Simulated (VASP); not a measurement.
Set up this calculation in VASP 6.6.1, as the native input.

| Item | Value |
| --- | --- |
| Task | single point |
| Functional | PBE |
| Potentials or basis | VASP PAW PBE potentials, release 64 (In_d, P) |
| Cutoff | 520 eV |
| k mesh | 6 × 6 × 4 |
| Occupations | gaussian, width 0.1 eV |
| Spin | no spin polarisation |
| Dipole correction | no |
| Further INCAR settings | ALGO = Normal; EDIFF = 1e-07; NBANDS = 30 |

The structure of In3P lies in POSCAR:

```
In3P
1.0
    6.1023302332     -0.0000000036      0.0000000000
   -3.0511651134      5.2847730060      0.0000000000
    0.0000000000      0.0000000000      3.0903848301
In P
3 1
Direct
    0.5000000000      0.0000000000      0.0000000000
    0.0000000000      0.5000000000      0.0000000000
    0.5000000000      0.5000000000      0.0000000000
    0.0000000000      0.0000000000      0.5000000000
```

The cell was generated, and may not be a known phase.

The input as run:

INCAR

```
ALGO = Normal
EDIFF = 1E-7
ENCUT = 520
GGA = PE
ISIF = 2
ISMEAR = 0
LASPH = T
LCHARG = T
LELF = T
LREAL = F
LVHAR = T
LWAVE = F
NBANDS = 30
NELM = 60
PREC = Accurate
SIGMA = 0.1
```

KPOINTS

```
k-points
0
Gamma
  6 6 4
```

Potentials or basis: VASP PAW PBE potentials, release 64 (In_d, P).

The run is started by

```console
$ cat potpaw_PBE.64/In_d/POTCAR potpaw_PBE.64/P/POTCAR > POTCAR
$ mpirun -np 1 vasp_std > vasp.out
```

It gave:

```json
{
 "Pressure": "-0.1 GPa",
 "Band gap on the k mesh": "zero (bands 22 and 23 overlap by 2.90 eV)"
}
```

Caveat: the k points lie up to 0.51 Å⁻¹ apart, too coarse for converged energies and pressures of a metal; spin-orbit coupling is left out, which moves the levels of the heavy elements.

Wall time 28 s on 1 thread of Intel(R) Xeon(R) 6975P-C (Granite Rapids) (shared host), peak memory 0.24 GiB.
